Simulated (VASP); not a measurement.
# SiGe (Pmma) in VASP: settings compared

SiGe is run at these levels: r2SCAN, PBE; tasks: single point.

All numbers are computed with VASP 6.6.1; they aren't measurements. Logs are shortened: lines on timing, memory, paths and dates and some standing lists are left out, and cuts for length are marked.

## (1) The cell of the first run

It takes space group Pmma (No. 51, orthorhombic). The conventional cell has a = 3.925 Å, b = 3.931 Å, c = 5.537 Å, α = 90.00°, β = 90.00°, γ = 90.00°. Within 3.1 Å of Si (site symmetry mm2) lie 2 Si at 2.37 Å and 2 Ge at 2.40 Å. Within 3.2 Å of Ge (site symmetry mm2) lie 2 Si at 2.40 Å and 2 Ge at 2.44 Å.

## (2) Single point, r2SCAN

Contents of POSCAR:

```
SiGe
1.0
    3.9252813494      0.0000000000      0.0000000000
    0.0000000000      3.9305886230      0.0000000000
    0.0000000000      0.0000000000      5.5368564565
Si Ge
2 2
Direct
    0.7500000000      0.0000000000      0.8799877307
    0.2500000000      0.0000000000      0.1200122693
    0.2500000000      0.5000000000      0.3693836834
    0.7500000000      0.5000000000      0.6306163166
```

Contents of INCAR.step1:

```
SYSTEM = SiGe
PREC = Accurate
ENCUT = 550
ISMEAR = 0
SIGMA = 0.01
LREAL = .FALSE.
LASPH = .TRUE.
NELM = 120
NBANDS = 26
GGA = PE
ALGO = Normal
EDIFF = 1E-5
LWAVE = .TRUE.
LCHARG = .FALSE.
GGA_COMPAT = .FALSE.
```

Contents of INCAR.step2:

```
SYSTEM = SiGe
PREC = Accurate
ENCUT = 550
EDIFF = 1E-6
ISMEAR = 0
SIGMA = 0.01
LREAL = .FALSE.
LASPH = .TRUE.
NELM = 120
ALGO = Normal
ISIF = 2
LWAVE = .FALSE.
LCHARG = .FALSE.
METAGGA = R2SCAN
LMIXTAU = .TRUE.
NBANDS = 26
ISTART = 1
GGA_COMPAT = .FALSE.
```

Contents of KPOINTS:

```
regular mesh
0
G
  4 4 2
  0 0 0
```

Potentials or basis: VASP PAW PBE potentials, release 64 (Si, Ge_d).

Run with:

```console
> cat potpaw_PBE.64/Si/POTCAR potpaw_PBE.64/Ge_d/POTCAR > POTCAR
> cp INCAR.step1 INCAR
> mpirun -np 1 vasp_std > vasp.out
> cp INCAR.step2 INCAR
> mpirun -np 1 vasp_std > vasp.out
```

OUTCAR:

```text
SYSTEM = SiGe
   PREC = Accurate
   ENCUT = 550
   EDIFF = 1E-6
   ISMEAR = 0
   LREAL = .FALSE.
   LASPH = .TRUE.
   NELM = 120
   ISIF = 2
   METAGGA = R2SCAN
   ISTART = 1

 ion  position               nearest neighbor table
   1  0.750  0.000  0.880-   2 2.37   2 2.37   4 2.40   4 2.40
   2  0.250  0.000  0.120-   1 2.37   1 2.37   3 2.40   3 2.40
   3  0.250  0.500  0.369-   2 2.40   2 2.40   4 2.44   4 2.44
   4  0.750  0.500  0.631-   1 2.40   1 2.40   3 2.44   3 2.44

  LATTYP: Found a simple orthorhombic cell.
 ALAT       =     3.9252813494
 B/A-ratio  =     1.0013520747
 C/A-ratio  =     1.4105629543

  Lattice vectors:

 A1 = (   3.9252813494,   0.0000000000,   0.0000000000)
 A2 = (   0.0000000000,   3.9305886230,   0.0000000000)
 A3 = (   0.0000000000,   0.0000000000,   5.5368564565)

Analysis of symmetry for initial positions (statically):
=====================================================================
 Subroutine PRICEL returns:
 Original cell was already a primitive cell.

 Routine SETGRP: Setting up the symmetry group for a
 simple orthorhombic supercell.

 Subroutine GETGRP returns: Found  8 space group operations
 (whereof  4 operations were pure point group operations)
 out of a pool of  8 trial point group operations.

The static configuration has the point symmetry C_2h.
 The point group associated with its full space group is D_2h.

Analysis of symmetry for dynamics (positions and initial velocities):
=====================================================================
 Subroutine PRICEL returns:
 Original cell was already a primitive cell.

 Routine SETGRP: Setting up the symmetry group for a
 simple orthorhombic supercell.

 Subroutine GETGRP returns: Found  8 space group operations
 (whereof  4 operations were pure point group operations)
 out of a pool of  8 trial point group operations.

The dynamic configuration has the point symmetry C_2h.
 The point group associated with its full space group is D_2h.

 Subroutine INISYM returns: Found  8 space group operations
 (whereof  4 operations are pure point group operations),
 and found     1 'primitive' translations

----------------------------------------------------------------------------------------

                                     Primitive cell

  volume of cell :      85.4263

  direct lattice vectors                    reciprocal lattice vectors
     3.925281349  0.000000000  0.000000000     0.254758809  0.000000000  0.000000000
     0.000000000  3.930588623  0.000000000     0.000000000  0.254414821  0.000000000
     0.000000000  0.000000000  5.536856456     0.000000000  0.000000000  0.180607897

  length of vectors
     3.925281349  3.930588623  5.536856456     0.254758809  0.254414821  0.180607897

  position of ions in fractional coordinates (direct lattice)
     0.750000000  0.000000000  0.879987731
     0.250000000  0.000000000  0.120012269
     0.250000000  0.500000000  0.369383683
     0.750000000  0.500000000  0.630616317

  ion indices of the primitive-cell ions
   primitive index   ion index
                 1           1
                 2           2
                 3           3
                 4           4

----------------------------------------------------------------------------------------

 KPOINTS: regular mesh

Automatic generation of k-mesh.
 Grid dimensions read from file:
 generate k-points for:    4    4    2

 Generating k-lattice:

  Cartesian coordinates                     Fractional coordinates (reciprocal lattice)
     0.063689702  0.000000000  0.000000000     0.250000000  0.000000000  0.000000000
     0.000000000  0.063603705  0.000000000     0.000000000  0.250000000  0.000000000
     0.000000000  0.000000000  0.090303948     0.000000000  0.000000000  0.500000000

  Length of vectors
     0.063689702  0.063603705  0.090303948

  Shift w.r.t. Gamma in fractional coordinates (k-lattice)
     0.000000000  0.000000000  0.000000000

 Subroutine IBZKPT returns following result:
 ===========================================

 Found     18 irreducible k-points:

 Following reciprocal coordinates:
            Coordinates               Weight
  0.000000  0.000000  0.000000      1.000000
  0.250000  0.000000  0.000000      2.000000
  0.500000  0.000000  0.000000      1.000000
  0.000000  0.250000  0.000000      2.000000
  0.250000  0.250000  0.000000      4.000000
  0.500000  0.250000  0.000000      2.000000
[... 10 lines left out ...]
  0.250000  0.500000  0.500000      2.000000
  0.500000  0.500000  0.500000      1.000000
   k-points           NKPTS =     18   k-points in BZ     NKDIM =     18   number of bands    NBANDS=     26
   number of dos      NEDOS =    301   number of ions     NIONS =      4
   total plane-waves  NPLWV =  37800
   dimension x,y,z NGX =    30 NGY =   30 NGZ =   42
   dimension x,y,z NGXF=    60 NGYF=   60 NGZF=   84
   ions per type =               2   2
   NGX,Y,Z   is equivalent  to a cutoff of  12.71, 12.69, 12.61 a.u.
   NGXF,Y,Z  is equivalent  to a cutoff of  25.41, 25.38, 25.22 a.u.
 SYSTEM =  SiGe
   PREC   = accura    normal or accurate (medium, high low for compatibility)
   ISTART =      1    job   : 0-new  1-cont  2-samecut
   ICHARG =      0    charge: 1-file 2-atom 10-const
   ISPIN  =      1    spin polarized calculation?
   LNONCOLLINEAR =      F non collinear calculations
   LSORBIT =      F    spin-orbit coupling
   LASPH  =      T    aspherical Exc in radial PAW
   ENCUT  =  550.0 eV  40.42 Ry    6.36 a.u.   7.51  7.52 10.59*2*pi/ulx,y,z
   NELM   =    120;   NELMIN=  2; NELMDL=  0     # of ELM steps
   EDIFF  = 0.1E-05   stopping-criterion for ELM
   LREAL  =      F    real-space projection
   EDIFFG = 0.1E-04   stopping-criterion for IOM
   NSW    =      0    number of steps for IOM
   IBRION =     -1    ionic relax: 0-MD 1-quasi-New 2-CG
   NFREE  =      0    steps in history (QN), initial steepest desc. (CG)
   ISIF   =      2    stress and relaxation
   ISYM   =      2    0-nonsym 1-usesym 2-fastsym
   POTIM  = 0.5000    time-step for ionic-motion
   TEBEG  =    0.0;   TEEND  =   0.0 temperature during run
   PSTRESS=    0.0 pullay stress
   NELECT =      36.0000    total number of electrons
   NUPDOWN=      -1.0000    fix difference up-down
   EMIN   =  10.00;   EMAX   =-10.00  energy-range for DOS
   EFERMI =   0.00;   METHOD = LEGACY
   ISMEAR =     0;   SIGMA  =   0.01  broadening in eV -4-tet -1-fermi 0-gaus
   EFERMI_NEDOS =   21; number of points for ismear=-14 and -15
   IALGO  =     38    algorithm
   IMIX   =      4    mixing-type and parameters
     AMIX     =   0.40;   BMIX     =  1.00
     AMIX_MAG =   1.60;   BMIX_MAG =  1.00
  volume/ion in A,a.u.               =      21.36       144.12
  Fermi-wavevector in a.u.,A,eV,Ry     =   1.227378  2.319409 20.496599  1.506458
  Thomas-Fermi vector in A             =   2.362344
   LORBIT       =      0    0 simple, 1 ext, 2 COOP (PROOUT), +10 PAW based schemes
   METAGGA = R2SCAN    functional components
   LHFCALC =     F    Hartree Fock is set to
   AEXX    =    0.0000 exact exchange contribution
   IVDW    =     0    specifies the selected vdW correction
   LEPSILON=     F    determine dielectric tensor
   LRPA    =     F    only Hartree local field effects (RPA)
 non-spin polarized calculation
 Gauss-broadening in eV      SIGMA  =   0.01
  energy-cutoff  :      550.00
  volume of cell :       85.43
 maximum number of plane-waves:      2558
   NGX = 15   NGY = 15   NGZ = 21

 number of electron      36.0000046 magnetization

 Free energy of the ion-electron system (eV)
  ---------------------------------------------------
  ext. energy  EPLUGINS =         0.00000000
  ---------------------------------------------------
  free energy    TOTEN  =       -45.09035140 eV

  energy without entropy =      -45.09035140  energy(sigma->0) =      -45.09035140

 E-fermi :   5.3354     XC(G=0): -10.3575

 val. band max:        5.2768329330   @ k =   0.0000   0.0000   0.0000
 cond. band min:       5.8820691995   @ k =   0.5000   0.5000   0.0000
 fundamental gap:      0.6052362665
 Fermi energy:         5.3353782491

 k-point     1 :       0.0000    0.0000    0.0000
  band No.  band energies     occupation
      1     -19.9715      2.00000
      2     -19.8792      2.00000
      3     -19.8684      2.00000
      4     -19.8283      2.00000
      5     -19.8241      2.00000
      6     -19.7721      2.00000
[... 18 lines left out ...]
     25      13.0610      0.00000
     26      13.8562      0.00000

 k-point     2 :       0.2500    0.0000    0.0000
  band No.  band energies     occupation
      1     -19.9681      2.00000
      2     -19.8903      2.00000
      3     -19.8360      2.00000
      4     -19.8298      2.00000
      5     -19.8273      2.00000
      6     -19.7554      2.00000
[... 18 lines left out ...]
     25      12.0270      0.00000
     26      13.4516      0.00000

 k-point     3 :       0.5000    0.0000    0.0000
  band No.  band energies     occupation
      1     -19.9318      2.00000
      2     -19.9318      2.00000
      3     -19.8383      2.00000
      4     -19.8383      2.00000
      5     -19.7789      2.00000
      6     -19.7789      2.00000
[... 18 lines left out ...]
     25      11.3620      0.00000
     26      11.3620      0.00000

 k-point     4 :       0.0000    0.2500    0.0000
  band No.  band energies     occupation
      1     -19.9714      2.00000
      2     -19.8745      2.00000
      3     -19.8682      2.00000
      4     -19.8298      2.00000
      5     -19.8262      2.00000
      6     -19.7742      2.00000
[... 18 lines left out ...]
     25      12.4693      0.00000
     26      13.1246      0.00000

 k-point     5 :       0.2500    0.2500    0.0000
  band No.  band energies     occupation
      1     -19.9677      2.00000
      2     -19.8868      2.00000
      3     -19.8378      2.00000
      4     -19.8318      2.00000
      5     -19.8268      2.00000
      6     -19.7571      2.00000
[... 18 lines left out ...]
     25      11.4900      0.00000
     26      11.5949      0.00000

 k-point     6 :       0.5000    0.2500    0.0000
  band No.  band energies     occupation
      1     -19.9305      2.00000
      2     -19.9305      2.00000
      3     -19.8403      2.00000
      4     -19.8403      2.00000
      5     -19.7769      2.00000
      6     -19.7769      2.00000
[... 253 lines left out ...]
 k-point    15 :       0.5000    0.2500    0.5000
  band No.  band energies     occupation
      1     -19.9303      2.00000
      2     -19.9303      2.00000
      3     -19.8407      2.00000
      4     -19.8407      2.00000
      5     -19.7768      2.00000
      6     -19.7768      2.00000
[... 18 lines left out ...]
     25      12.9171      0.00000
     26      12.9172      0.00000

 k-point    16 :       0.0000    0.5000    0.5000
  band No.  band energies     occupation
      1     -19.9708      2.00000
      2     -19.8696      2.00000
      3     -19.8683      2.00000
      4     -19.8312      2.00000
      5     -19.8273      2.00000
      6     -19.7774      2.00000
[... 18 lines left out ...]
     25      12.9755      0.00000
     26      13.3841      0.00000

 k-point    17 :       0.2500    0.5000    0.5000
  band No.  band energies     occupation
      1     -19.9669      2.00000
      2     -19.8834      2.00000
      3     -19.8401      2.00000
      4     -19.8334      2.00000
      5     -19.8269      2.00000
      6     -19.7591      2.00000
[... 18 lines left out ...]
     25      12.7806      0.00000
     26      12.8706      0.00000

 k-point    18 :       0.5000    0.5000    0.5000
  band No.  band energies     occupation
      1     -19.9291      2.00000
      2     -19.9291      2.00000
      3     -19.8427      2.00000
      4     -19.8427      2.00000
      5     -19.7748      2.00000
      6     -19.7748      2.00000
[... 18 lines left out ...]
     25      10.5815      0.00000
     26      10.5815      0.00000

------------------------ aborting loop because EDIFF is reached ----------------------------------------

  FORCE on cell =-STRESS in cart. coord.  units (eV):
  Direction    XX          YY          ZZ          XY          YZ          ZX
  --------------------------------------------------------------------------------------
  -------------------------------------------------------------------------------------
  Total        0.2909327      0.3219717     -0.4639086      0.0000000      0.0000000      0.0000000
  in kB        5.4564669      6.0386049     -8.7006439      0.0000000      0.0000000      0.0000000
  external PRESSURE =       0.9314760 kB  Pullay stress =       0.0000000 kB

 VOLUME and BASIS-vectors are now :
 -----------------------------------------------------------------------------
  energy-cutoff  :      550.00
  volume of cell :       85.43
      direct lattice vectors                 reciprocal lattice vectors
     3.925281349  0.000000000  0.000000000     0.254758809  0.000000000  0.000000000
     0.000000000  3.930588623  0.000000000     0.000000000  0.254414821  0.000000000
     0.000000000  0.000000000  5.536856456     0.000000000  0.000000000  0.180607897

 POSITION                                       TOTAL-FORCE (eV/Angst)
 -----------------------------------------------------------------------------------
      2.94396      0.00000      4.87237        -0.000000     -0.000000      0.029128
      0.98132      0.00000      0.66449        -0.000000     -0.000000     -0.029128
      0.98132      1.96529      2.04522         0.000000     -0.000000     -0.036823
      2.94396      1.96529      3.49163        -0.000000      0.000000      0.036823
 -----------------------------------------------------------------------------------
    total drift:                                0.000000     -0.000000      0.000000

  FREE ENERGIE OF THE ION-ELECTRON SYSTEM (eV)
  ---------------------------------------------------
  free  energy   TOTEN  =       -45.0903513969 eV

  energy  without entropy=      -45.0903513969  energy(sigma->0) =      -45.09035140
```

Run time: 2.6 min. Hardware: 1 thread of Intel Xeon 8481C, shared host; peak memory 0.21 GiB.

What came out:

```
Free energy            : -45.0904 eV
Pressure               : 0.1 GPa
Largest force          : 0.037 eV/Å
Band gap on the k mesh : 0.61 eV (least direct gap 0.79 eV)
```

Forces in eV/Å, atoms in the order of the input:
```
Si   0.000  0.000  0.029
Si   0.000  0.000 -0.029
Ge   0.000  0.000 -0.037
Ge   0.000  0.000  0.037
```

Levels at points of the mesh, in eV from the valence-band top:
```
           k point  band 15  band 16  band 17  band 18  band 19  band 20  band 21  band 22
(0.00, 0.00, 0.00)    -3.20    -0.10    -0.06     0.00     0.79     0.99     2.12     2.67
(0.50, 0.00, 0.00)    -3.97    -3.97    -1.57    -1.57     2.47     2.47     4.90     4.90
(0.00, 0.50, 0.00)    -4.06    -3.91    -1.85    -1.27     2.13     2.84     4.87     5.21
(0.50, 0.50, 0.00)    -3.22    -3.22    -3.08    -3.08     0.61     0.61     1.26     1.26
(0.00, 0.00, 0.50)    -2.39    -2.16    -2.11    -1.85     0.93     1.45     3.26     3.47
(0.50, 0.00, 0.50)    -1.46    -1.46    -1.40    -1.40     1.11     1.11     3.70     3.70
(0.00, 0.50, 0.50)    -1.78    -1.46    -1.36    -1.08     0.64     1.58     3.36     3.56
(0.50, 0.50, 0.50)    -4.11    -4.11    -4.04    -4.04     4.59     4.59     4.85     4.85
```

Caveat: the k points lie up to 0.57 Å⁻¹ apart; semilocal functionals underestimate gaps, and a narrow one can read as zero; the PAW data sets were made with another functional, which shifts forces and pressure a little.

[end of part 1 of 2]
